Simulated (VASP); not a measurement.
# CuO (Pm-3m) in VASP: notebook

CuO is run at these levels: PBE+U; tasks: single point.

All numbers are computed with VASP 6.6.1; they aren't measurements. Logs are shortened: lines on timing, memory, paths and dates and some standing lists are left out, and cuts for length are marked.

### 1 The cell of the first run

It takes space group Pm-3m (No. 221, cubic). Conventional cell: a = 2.553 Å, b = 2.553 Å, c = 2.553 Å, α = 90.00°, β = 90.00°, γ = 90.00°. Cu (site symmetry m-3m) has 8 O at 2.21 Å and 6 Cu at 2.55 Å within 2.9 Å. O (site symmetry m-3m) has 8 Cu at 2.21 Å and 6 O at 2.55 Å within 2.9 Å.

### 2 Single point, PBE+U, collinear spin

INCAR

```
SYSTEM = CuO
PREC = Accurate
ENCUT = 600
EDIFF = 1E-6
ISMEAR = 0
SIGMA = 0.05
LREAL = .False.
LASPH = .True.
NELM = 200
ALGO = Normal
ISIF = 2
LWAVE = .False.
LCHARG = .False.
ISPIN = 2
MAGMOM = 1 0
LORBIT = 11
LMAXMIX = 4
LDAU = .True.
LDAUTYPE = 2
LDAUL = 2 -1
LDAUU = 1 0
LDAUJ = 0 0
LDAUPRINT = 1
GGA = PE
NBANDS = 20
GGA_COMPAT = .False.
```

KPOINTS

```
regular mesh
0
Gamma
  7 7 7
  0 0 0
```

POSCAR

```
CuO
1.0
    2.5525506100      0.0000000000      0.0000000000
    0.0000000000      2.5525506100      0.0000000000
    0.0000000000      0.0000000000      2.5525506100
Cu O
1 1
Direct
    0.0000000000      0.0000000000      0.0000000000
    0.5000000000      0.5000000000      0.5000000000
```

Potentials or basis: VASP PAW PBE potentials, release 64 (Cu, O).

Launch:

```sh
cat potpaw_PBE.64/Cu/POTCAR potpaw_PBE.64/O/POTCAR > POTCAR
mpirun -np 1 vasp_std > vasp.out
```

OUTCAR:

```text
SYSTEM = CuO
   PREC = Accurate
   ENCUT = 600
   EDIFF = 1E-6
   ISMEAR = 0
   LREAL = .False.
   LASPH = .True.
   NELM = 200
   ISIF = 2
   ISPIN = 2
   LORBIT = 11
   GGA = PE

 ion  position               nearest neighbor table
   1  0.000  0.000  0.000-   2 2.21   2 2.21   2 2.21   2 2.21   2 2.21   2 2.21   2 2.21   2 2.21

   2  0.500  0.500  0.500-   1 2.21   1 2.21   1 2.21   1 2.21   1 2.21   1 2.21   1 2.21   1 2.21

  LATTYP: Found a simple cubic cell.
 ALAT       =     2.5525506100

  Lattice vectors:

 A1 = (   2.5525506100,   0.0000000000,   0.0000000000)
 A2 = (   0.0000000000,   2.5525506100,   0.0000000000)
 A3 = (   0.0000000000,   0.0000000000,   2.5525506100)

Analysis of symmetry for initial positions (statically):
=====================================================================
 Subroutine PRICEL returns:
 Original cell was already a primitive cell.

 Routine SETGRP: Setting up the symmetry group for a
 simple cubic supercell.

 Subroutine GETGRP returns: Found 48 space group operations
 (whereof 48 operations were pure point group operations)
 out of a pool of 48 trial point group operations.

The static configuration has the point symmetry O_h .

Analysis of symmetry for dynamics (positions and initial velocities):
=====================================================================
 Subroutine PRICEL returns:
 Original cell was already a primitive cell.

 Routine SETGRP: Setting up the symmetry group for a
 simple cubic supercell.

 Subroutine GETGRP returns: Found 48 space group operations
 (whereof 48 operations were pure point group operations)
 out of a pool of 48 trial point group operations.

The dynamic configuration has the point symmetry O_h .

Analysis of structural, dynamic, and magnetic symmetry:
=====================================================================
 Subroutine PRICEL returns:
 Original cell was already a primitive cell.

 Routine SETGRP: Setting up the symmetry group for a
 simple cubic supercell.

 Subroutine GETGRP returns: Found 48 space group operations
 (whereof 48 operations were pure point group operations)
 out of a pool of 48 trial point group operations.

The overall configuration has the point symmetry O_h .

 Subroutine INISYM returns: Found 48 space group operations
 (whereof 48 operations are pure point group operations),
 and found     1 'primitive' translations

----------------------------------------------------------------------------------------

                                     Primitive cell

  volume of cell :      16.6312

  direct lattice vectors                    reciprocal lattice vectors
     2.552550610  0.000000000  0.000000000     0.391765004  0.000000000  0.000000000
     0.000000000  2.552550610  0.000000000     0.000000000  0.391765004  0.000000000
     0.000000000  0.000000000  2.552550610     0.000000000  0.000000000  0.391765004

  length of vectors
     2.552550610  2.552550610  2.552550610     0.391765004  0.391765004  0.391765004

  position of ions in fractional coordinates (direct lattice)
     0.000000000  0.000000000  0.000000000
     0.500000000  0.500000000  0.500000000

  ion indices of the primitive-cell ions
   primitive index   ion index
                 1           1
                 2           2

----------------------------------------------------------------------------------------

 KPOINTS: regular mesh

Automatic generation of k-mesh.
 Grid dimensions read from file:
 generate k-points for:    7    7    7

 Generating k-lattice:

  Cartesian coordinates                     Fractional coordinates (reciprocal lattice)
     0.055966429  0.000000000  0.000000000     0.142857143  0.000000000  0.000000000
     0.000000000  0.055966429  0.000000000     0.000000000  0.142857143  0.000000000
     0.000000000  0.000000000  0.055966429     0.000000000  0.000000000  0.142857143

  Length of vectors
[... 66 lines left out ...]
   EFERMI_NEDOS =   21; number of points for ismear=-14 and -15
   IALGO  =     38    algorithm
   IMIX   =      4    mixing-type and parameters
     AMIX     =   0.40;   BMIX     =  1.00
     AMIX_MAG =   1.60;   BMIX_MAG =  1.00
  volume/ion in A,a.u.               =       8.32        56.12
  Fermi-wavevector in a.u.,A,eV,Ry     =   1.649112  3.116370 37.001994  2.719570
  Thomas-Fermi vector in A             =   2.738287
   LORBIT       =     11    0 simple, 1 ext, 2 COOP (PROOUT), +10 PAW based schemes
 LDA+U is selected, type is set to LDAUTYPE =  2
   angular momentum for each species LDAUL =     2   -1
   U (eV)           for each species LDAUU =   1.0  0.0
   J (eV)           for each species LDAUJ =   0.0  0.0
   GGA     = PE    functional components
   LHFCALC =     F    Hartree Fock is set to
   AEXX    =    0.0000 exact exchange contribution
   IVDW    =     0    specifies the selected vdW correction
   LEPSILON=     F    determine dielectric tensor
   LRPA    =     F    only Hartree local field effects (RPA)
 spin polarized calculation
 Gauss-broadening in eV      SIGMA  =   0.05
  energy-cutoff  :      600.00
  volume of cell :       16.63
 maximum number of plane-waves:       570
   NGX = 11   NGY = 11   NGZ = 11

atom =   1  type =  1  l = 2

 onsite density matrix

spin component  1

  0.9857 -0.0000 -0.0000 -0.0000 -0.0000
 -0.0000  0.9857 -0.0000  0.0000 -0.0000
 -0.0000 -0.0000  0.9548 -0.0000 -0.0000
 -0.0000  0.0000 -0.0000  0.9857  0.0000
 -0.0000 -0.0000 -0.0000  0.0000  0.9548

spin component  2

  0.8280  0.0000  0.0000  0.0000  0.0000
  0.0000  0.8280  0.0000 -0.0000  0.0000
  0.0000  0.0000  0.9474  0.0000  0.0000
  0.0000 -0.0000  0.0000  0.8280 -0.0000
  0.0000  0.0000  0.0000 -0.0000  0.9474

 occupancies and eigenvectors

  o =  0.8280  v =  0.0000  0.0000  0.0000  0.0000  0.0000  0.0000  0.8842 -0.0000 -0.4671 -0.0000      0.0000  0.0000  0.0000  0.0000  0.0000  0.0000  0.0000  0.0000  0.0000  0.0000
  o =  0.8280  v =  0.0000  0.0000  0.0000  0.0000  0.0000  1.0000  0.0000  0.0000  0.0000  0.0000      0.0000  0.0000  0.0000  0.0000  0.0000  0.0000  0.0000  0.0000  0.0000  0.0000
  o =  0.8280  v =  0.0000  0.0000  0.0000  0.0000  0.0000  0.0000  0.4671 -0.0000  0.8842 -0.0000      0.0000  0.0000  0.0000  0.0000  0.0000  0.0000  0.0000  0.0000  0.0000  0.0000
  o =  0.9474  v =  0.0000  0.0000  0.0000  0.0000  0.0000  0.0000 -0.0000  0.0669  0.0000 -0.9978      0.0000  0.0000  0.0000  0.0000  0.0000  0.0000  0.0000  0.0000  0.0000  0.0000
  o =  0.9474  v =  0.0000  0.0000  0.0000  0.0000  0.0000  0.0000 -0.0000 -0.9978 -0.0000 -0.0669      0.0000  0.0000  0.0000  0.0000  0.0000  0.0000  0.0000  0.0000  0.0000  0.0000
  o =  0.9548  v =  0.0000 -0.0000 -0.1036  0.0000  0.9946  0.0000  0.0000  0.0000  0.0000  0.0000      0.0000  0.0000  0.0000  0.0000  0.0000  0.0000  0.0000  0.0000  0.0000  0.0000
  o =  0.9548  v =  0.0000  0.0000  0.9946  0.0000  0.1036  0.0000  0.0000  0.0000  0.0000  0.0000      0.0000  0.0000  0.0000  0.0000  0.0000  0.0000  0.0000  0.0000  0.0000  0.0000
  o =  0.9857  v =  0.0000  0.8332 -0.0000  0.5530 -0.0000  0.0000  0.0000  0.0000  0.0000  0.0000      0.0000  0.0000  0.0000  0.0000  0.0000  0.0000  0.0000  0.0000  0.0000  0.0000
  o =  0.9857  v =  0.0000  0.5530 -0.0000 -0.8332  0.0000  0.0000  0.0000  0.0000  0.0000  0.0000      0.0000  0.0000  0.0000  0.0000  0.0000  0.0000  0.0000  0.0000  0.0000  0.0000
  o =  0.9857  v =  1.0000  0.0000  0.0000  0.0000  0.0000  0.0000  0.0000  0.0000  0.0000  0.0000      0.0000  0.0000  0.0000  0.0000  0.0000  0.0000  0.0000  0.0000  0.0000  0.0000

 number of electron      16.9999977 magnetization       1.0017852

 Free energy of the ion-electron system (eV)
  ---------------------------------------------------
  ext. energy  EPLUGINS =         0.00000000
  ---------------------------------------------------
  free energy    TOTEN  =        -8.20431737 eV

  energy without entropy =       -8.20349532  energy(sigma->0) =       -8.20390634

 E-fermi :   7.5923     XC(G=0): -13.3340

 val. band max:        7.5577540199   @ k =   0.4286   0.1429   0.0000
 cond. band min:       7.6504205359   @ k =   0.2857   0.2857   0.2857
 fundamental gap:      0.0926665160
 Fermi energy:         7.5923030571

 spin component 1

 k-point     1 :       0.0000    0.0000    0.0000
  band No.  band energies     occupation
      1     -12.8585      1.00000
      2       3.6657      1.00000
      3       3.6657      1.00000
      4       5.0825      1.00000
      5       5.0825      1.00000
      6       5.0825      1.00000
[... 436 lines left out ...]
      6       5.9268      1.00000
[... 12 lines left out ...]
     19      50.9317      0.00000
     20      52.8762      0.00000
 Fermi energy:         7.5923030571

 spin component 2

 k-point     1 :       0.0000    0.0000    0.0000
  band No.  band energies     occupation
      1     -12.1265      1.00000
      2       3.9173      1.00000
      3       3.9173      1.00000
      4       5.9756      1.00000
      5       5.9756      1.00000
      6       5.9756      1.00000
[... 449 lines left out ...]
     19      50.9825      0.00000
     20      53.1501      0.00000

------------------------ aborting loop because EDIFF is reached ----------------------------------------

  FORCE on cell =-STRESS in cart. coord.  units (eV):
  Direction    XX          YY          ZZ          XY          YZ          ZX
  --------------------------------------------------------------------------------------
  -------------------------------------------------------------------------------------
  Total        2.3058540      2.3058540      2.3058540      0.0000000      0.0000000      0.0000000
  in kB      222.1361778    222.1361778    222.1361778      0.0000000      0.0000000      0.0000000
  external PRESSURE =     222.1361778 kB  Pullay stress =       0.0000000 kB

 VOLUME and BASIS-vectors are now :
 -----------------------------------------------------------------------------
  energy-cutoff  :      600.00
  volume of cell :       16.63
      direct lattice vectors                 reciprocal lattice vectors
     2.552550610  0.000000000  0.000000000     0.391765004  0.000000000  0.000000000
     0.000000000  2.552550610  0.000000000     0.000000000  0.391765004  0.000000000
     0.000000000  0.000000000  2.552550610     0.000000000  0.000000000  0.391765004

 POSITION                                       TOTAL-FORCE (eV/Angst)
 -----------------------------------------------------------------------------------
      0.00000      0.00000      0.00000         0.000000      0.000000      0.000000
      1.27628      1.27628      1.27628         0.000000      0.000000      0.000000
 -----------------------------------------------------------------------------------
    total drift:                                0.000000      0.000000      0.000000

  FREE ENERGIE OF THE ION-ELECTRON SYSTEM (eV)
  ---------------------------------------------------
  free  energy   TOTEN  =        -8.2043173692 eV

  energy  without entropy=       -8.2034953163  energy(sigma->0) =       -8.20390634

 total charge

# of ion       s       p       d       tot
------------------------------------------
    1        0.307   0.343   9.225   9.875
    2        1.596   3.314   0.000   4.910
--------------------------------------------------
tot          1.903   3.657   9.225  14.785

 magnetization (x)

# of ion       s       p       d       tot
------------------------------------------
    1       -0.016  -0.013   0.488   0.459
    2        0.005   0.499   0.000   0.503
--------------------------------------------------
tot         -0.011   0.486   0.488   0.962
```

It took 21 s on 1 thread of Intel Xeon 8481C, shared host; peak memory 0.14 GiB.

What came out:

| Quantity | Value |
| --- | --- |
| Free energy | -8.2043 eV |
| Pressure | 22.2 GPa |
| Band gap on the k mesh | zero (filled and empty bands overlap) |
| Net moment | 1.00 μB per cell |
| Site moments | Cu +0.46; O +0.50 μB |
| Valence electrons inside the program's atomic spheres | Cu 9.88; O 4.91 |

Eigenvalues of the final occupation matrices:
```csv
site,spin,trace,eigenvalues
site 1 d,1,4.87,0.95 0.95 0.99 0.99 0.99
site 1 d,2,4.38,0.83 0.83 0.83 0.95 0.95
```

Caveat: the cell stands under pressure; a cell with one magnetic atom can't hold antiferromagnetic order, which such compounds often take.

### 3 Single point, PBE+U, collinear spin

INCAR

```
ALGO = Normal ; EDIFF = 1E-6
ENCUT = 600 ; GGA = PE
GGA_COMPAT = False ; ISIF = 2
ISMEAR = 0 ; ISPIN = 2
LASPH = True ; LCHARG = False
LDAU = True ; LDAUJ = 0 0
LDAUL = 2 -1 ; LDAUPRINT = 1
LDAUTYPE = 2 ; LDAUU = 1 0
LMAXMIX = 4 ; LORBIT = 11
LREAL = False ; LWAVE = False
MAGMOM = 1 0 ; NBANDS = 20
NELM = 200 ; PREC = Accurate
SIGMA = 0.05
```

KPOINTS

```
k-points
0
Gamma
  7 7 7
```

POSCAR is that of step 2.

Potentials or basis: VASP PAW PBE potentials, release 64 (Cu, O).

Launch:

```sh
cat potpaw_PBE.64/Cu/POTCAR potpaw_PBE.64/O/POTCAR > POTCAR
mpirun -np 1 vasp_std > vasp.out
```

Wall time 28 s (1 thread of Intel Xeon 8481C, shared host); peak memory 0.14 GiB.

Results (log left out):

* Free energy: -8.2043 eV
* Pressure: 22.2 GPa
* Band gap on the k mesh: zero (filled and empty bands overlap)
* Net moment: 1.00 μB per cell
* Site moments: Cu +0.46; O +0.50 μB
* Valence electrons inside the program's atomic spheres: Cu 9.88; O 4.91

Levels at points of the mesh, in eV from the Fermi level:
Spin up:
```csv
k point,band 5,band 6,band 7,band 8,band 9,band 10,band 11,band 12,band 13,band 14
"(0.00, 0.00, 0.00)",-2.51,-2.51,-2.23,-2.23,-2.23,1.26,16.11,16.11,21.01,21.01
```
Spin down:
```csv
k point,band 6,band 7,band 8,band 9,band 10,band 11
"(0.00, 0.00, 0.00)",-1.62,-1.38,-1.38,-1.38,1.54,16.17
```

Eigenvalues of the final occupation matrices:
```tsv
site	spin	trace	eigenvalues
site 1 d	1	4.87	0.95 0.95 0.99 0.99 0.99
site 1 d	2	4.38	0.83 0.83 0.83 0.95 0.95
```

Caveat: the cell stands under pressure; a cell with one magnetic atom can't hold antiferromagnetic order, which such compounds often take.

The gap in the log of VASP goes by the Fermi energy; the results here count the filled bands.